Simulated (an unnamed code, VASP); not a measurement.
## One calculation of AlSi23HO48, two programs

```
Si O Al H
1.0
     9.83160    0.00000    0.00000
    -4.91580    8.51441    0.00000
     0.00000    0.00000   10.81820
Si O Al H
23 48 1 1
Direct
  0.26652 0.00591 0.16555
  0.00478 0.26684 0.33369
  0.23860 0.24052 0.99936
  0.26439 0.99147 0.66363
  0.98945 0.26476 0.83592
  0.22939 0.22235 0.50394
  0.27280 0.50397 0.17013
  0.00075 0.77147 0.33200
  0.23992 0.73941 0.00361
  0.00059 0.76136 0.83526
  0.23672 0.73276 0.49529
  0.77375 0.00131 0.16754
  0.49944 0.26899 0.33615
  0.72313 0.22764 0.00526
  0.76723 0.00036 0.66826
  0.49653 0.26214 0.83232
  0.73392 0.22943 0.49775
  0.76503 0.50095 0.17015
  0.50601 0.76944 0.33731
  0.73501 0.73423 0.00174
  0.76950 0.49465 0.66831
  0.50499 0.77157 0.83644
  0.73663 0.73539 0.50351
  0.06693 0.19703 0.44186
  0.30052 0.36787 0.11078
  0.14152 0.43319 0.27887
  0.20552 0.07262 0.05291
  0.36382 0.29570 0.39566
  0.43048 0.14329 0.22284
  0.07744 0.22143 0.94031
  0.28165 0.33455 0.62262
  0.11275 0.44361 0.77364
  0.20255 0.05176 0.54803
  0.36664 0.30065 0.88864
  0.42598 0.13074 0.72371
  0.07443 0.71482 0.44042
  0.29902 0.87052 0.11220
  0.13220 0.93679 0.27193
  0.21228 0.57478 0.06066
  0.37222 0.80593 0.38784
  0.43805 0.63850 0.22763
  0.07254 0.70731 0.94776
  0.29615 0.85489 0.61259
  0.13056 0.92382 0.77202
  0.20468 0.56508 0.54139
  0.36665 0.80036 0.89165
  0.44463 0.64195 0.73045
  0.56946 0.20323 0.44227
  0.78772 0.36071 0.11280
  0.63753 0.43543 0.28208
  0.70137 0.06523 0.06141
  0.86478 0.29163 0.38871
  0.93905 0.14303 0.21868
  0.55932 0.19801 0.94565
  0.79724 0.35929 0.60871
  0.63822 0.42471 0.77662
  0.70416 0.06475 0.55635
  0.85283 0.29007 0.89356
  0.93292 0.14111 0.72335
  0.56903 0.70468 0.45008
  0.80907 0.87071 0.10716
  0.64934 0.93075 0.28103
  0.70235 0.56872 0.06032
  0.86217 0.79601 0.39030
  0.93176 0.63800 0.22373
  0.57149 0.71533 0.95256
  0.79991 0.86581 0.61359
  0.64359 0.93946 0.78239
  0.71609 0.57381 0.56177
  0.85819 0.78370 0.88639
  0.93858 0.61837 0.73257
  0.27909 0.50268 0.65794
  0.05114 0.51050 0.75650
```

Alike in both runs: task single point; functional r2SCAN; k mesh 1 × 1 × 1; occupations gaussian, width 0.02 eV; no spin polarisation.

|  | VASP | unnamed code |
| --- | --- | --- |
| version | VASP 6.6.1 | unnamed code |
| potentials or method | VASP PAW PBE potentials, release 64 (Si, O, Al, H) | scalar-relativistic, plane waves, PAW |
| plane-wave cutoff (eV) | 520 | 500 |
| valence electrons in the cell | 384 | 384 |

```csv
,VASP,unnamed code,unnamed code less VASP
gap on the k mesh at the Fermi level (eV),6.11,6.11,+0.005
least direct gap on the mesh (eV),6.11,6.11,+0.005
```

VASP's potentials were made for PBE, not for r2SCAN.

Time and hardware:

- unnamed code: 13 s of wall time on 4 threads of an Intel Xeon Platinum 8488C (Sapphire Rapids), started by `dft run input.yaml --threads 4 --pin off --max-ram 16384MiB --backend cpu --events-out ev --progress --plain --runs-dir out`.

Each run was timed once on a shared host, so it is rough. A run may also have computed things that aren't shown. The unnamed code was a development build.
